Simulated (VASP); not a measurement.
## HgTe: single point with r2SCAN

The system is HgTe.

```xyz
6
Lattice="4.6554 0.0000 0.0000 -2.3277 4.0317 0.0000 0.0000 0.0000 10.4232" Properties=species:S:1:pos:R:3 pbc="T T T"
Hg    0.7359    1.2746    0.0000
Hg   -1.5918    2.7571    6.9488
Hg    3.1837    0.0000    3.4744
Te    1.1803    1.9577    5.2116
Te   -1.1974    2.0740    1.7372
Te    2.3949    0.0000    8.6860
```

This cell differs from its parent crystal: atom 4 (Te) moved +0.050 Å along Cartesian [1 0 0].

```
Program             : VASP 6.6.1
Task                : single point
Functional          : r2SCAN
Potentials or basis : VASP PAW PBE potentials, release 64 (Hg, Te)
Cutoff              : 520 eV
k mesh              : 6 × 6 × 4
Occupations         : gaussian, width 0.05 eV
Spin                : no spin polarisation
```

| Quantity | Value |
| --- | --- |
| Pressure | 0.1 GPa |
| Largest force | 0.243 eV/Å |
| Band gap on the k mesh | 0.85 eV (least direct gap 1.03 eV) |

Forces in eV/Å, atoms in the order of the input:
```
Hg  -0.012 -0.003  0.002
Hg   0.147  0.090  0.132
Hg   0.023 -0.019  0.016
Te  -0.194 -0.058 -0.133
Te   0.027  0.009 -0.004
Te   0.008 -0.019 -0.013
```

Stress tensor (GPa, compression positive):
```
0.27 0.10 0.12
0.10 0.06 0.04
0.12 0.04 0.05
```

Levels at points of the mesh, in eV from the valence-band top:
```
           k point  band 23  band 24  band 25  band 26  band 27  band 28  band 29  band 30  band 31  band 32
(0.00, 0.00, 0.00)    -1.26    -1.25    -0.20    -0.19    -0.17     0.85     2.51     2.56     3.44     3.46
(0.50, 0.00, 0.00)    -2.38    -2.05    -1.36    -1.04    -0.88     1.03     1.84     2.02     2.93     4.71
(0.00, 0.50, 0.00)    -2.40    -2.03    -1.33    -1.07    -0.91     1.00     1.93     2.06     2.90     4.66
(0.50, 0.50, 0.00)    -2.39    -2.03    -1.35    -1.06    -0.89     0.99     1.89     2.08     2.88     4.69
(0.00, 0.00, 0.50)    -1.30    -1.29    -0.29    -0.28     0.00     1.74     1.77     2.54     2.96     4.47
(0.50, 0.00, 0.50)    -2.32    -2.05    -1.94    -1.05    -0.78     1.24     1.85     2.76     2.89     4.09
(0.00, 0.50, 0.50)    -2.33    -2.06    -1.94    -1.06    -0.79     1.30     1.85     2.71     2.91     4.08
(0.50, 0.50, 0.50)    -2.34    -2.05    -1.93    -1.05    -0.78     1.27     1.83     2.73     2.92     4.08
```

Wall time 15 min on 1 thread of Intel(R) Xeon(R) 6975P-C (Granite Rapids) (shared host), peak memory 0.64 GiB.

Caveat: the cell differs from its parent crystal (atom 4 (Te) moved +0.050 Å along Cartesian [1 0 0]); the PAW data sets were made with another functional, which shifts forces and pressure a little; spin-orbit coupling is left out, which moves the levels of the heavy elements. A k mesh can miss the band edges.
